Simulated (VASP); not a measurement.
A run of VASP 6.6.1 is set up as follows.

The input INCAR:

```
SYSTEM = WSe2
PREC     = Accurate       ! precision mode
ENCUT    = 500            ! plane-wave cutoff, eV
EDIFF    = 1E-6           ! SCF threshold, eV
ISMEAR   = -1             ! smearing method
SIGMA    = 0.01           ! smearing width, eV
LREAL    = .False.        ! projectors in reciprocal space
LASPH    = .True.         ! aspherical terms in the spheres
NELM     = 120            ! most SCF steps
ALGO     = Normal         ! electronic algorithm
ISIF     = 2              ! what is computed and relaxed
LWAVE    = .False.        ! write WAVECAR
LCHARG   = .False.        ! write CHGCAR
GGA      = PE             ! functional
NBANDS   = 64             ! bands
GGA_COMPAT= .False.
```

The input KPOINTS:

```
Automatic mesh
0
Gamma
  5 3 1
  0 0 0
```

The input POSCAR:

```
WSe2
1.0
    3.2499273820      0.0000000280      0.0000000000
   -0.0000000500      5.6290393467      0.0000000000
    0.0000000000      0.0000000000     12.8261208300
W Se
4 8
Direct
    0.0000000000      0.6665864911      0.7500000000
    0.5000000000      0.1665864911      0.7500000000
    0.0000000000      0.3334135089      0.2500000000
    0.5000000000      0.8334135089      0.2500000000
    0.0000000000      0.3332325166      0.8819060041
    0.5000000000      0.8332325166      0.8819060041
    0.0000000000      0.6667674834      0.3819060041
    0.5000000000      0.1667674834      0.3819060041
    0.0000000000      0.3332325166      0.6180939959
    0.5000000000      0.8332325166      0.6180939959
    0.0000000000      0.6667674834      0.1180939959
    0.5000000000      0.1667674834      0.1180939959
```

Potentials or basis: VASP PAW PBE potentials, release 64 (W_sv, Se).

Command:

```bash
$ cat potpaw_PBE.64/W_sv/POTCAR potpaw_PBE.64/Se/POTCAR > POTCAR
$ mpirun -np 1 vasp_std > vasp.out
```

(1) What does it give for the pressure?

(2) What does it give for the band gap on the k mesh?

(3) Predict the largest force.

## Answers

(1) 6.4 GPa.

(2) 0.93 eV.

(3) 0.067 eV/Å.

Caveat: the k points lie up to 0.49 Å⁻¹ apart; spin-orbit coupling is left out, which moves the levels of the heavy elements; this functional lacks dispersion, which binds layers or chains, so the pressure and a relaxed spacing across them are unreliable.

Cost: the PBE single point behind this (12 atoms in its input) took 90 s of wall time on one MPI rank of Intel Xeon (Emerald Rapids). The host was shared, so the time is rough.
